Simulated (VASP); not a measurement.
Input of a VASP 6.6.1 run:

INCAR

```
PREC = Accurate
ENCUT = 520
EDIFF = 1E-7
ISMEAR = -1
SIGMA = 0.1
LREAL = F
LASPH = T
NELM = 80
ALGO = Normal
ISIF = 2
LWAVE = F
LCHARG = T
GGA = PS
LELF = T
LVHAR = T
NBANDS = 30
```

The input KPOINTS:

```
Automatic mesh
0
Gamma
  3 4 4
```

POSCAR

```
In3Se
1.0
    4.9316500000      0.0724800000      0.1000000000
    0.0724800000      4.7990500000     -0.0125800000
    0.1000000000     -0.0125800000      4.6306800000
In Se
3 1
Direct
    0.9778935021      0.4766692160      0.4777202422
    0.4907600000      0.0066200000      0.5331100000
    0.4889200000      0.5261900000      0.9926200000
    0.0081200000      0.0073100000      0.9822400000
```

Potentials or basis: VASP PAW PBE potentials, release 64 (In_d, Se).

The run is started by

```bash
$ cat potpaw_PBE.64/In_d/POTCAR potpaw_PBE.64/Se/POTCAR > POTCAR
$ mpirun -np 1 vasp_std > vasp.out
```

(1) What does it give for the pressure?

(2) Estimate the largest force.

Results:

(1) -2.0 GPa.

(2) 0.262 eV/Å.

Caveat: the k points lie up to 0.43 Å⁻¹ apart; the PAW data sets were made with another functional, which shifts forces and pressure a little.

Time and hardware: the PBEsol single point behind this (4 atoms in its input) took 44 s (wall time) on one MPI rank of Intel Xeon 6975P-C (Granite Rapids). The host was shared with other jobs.
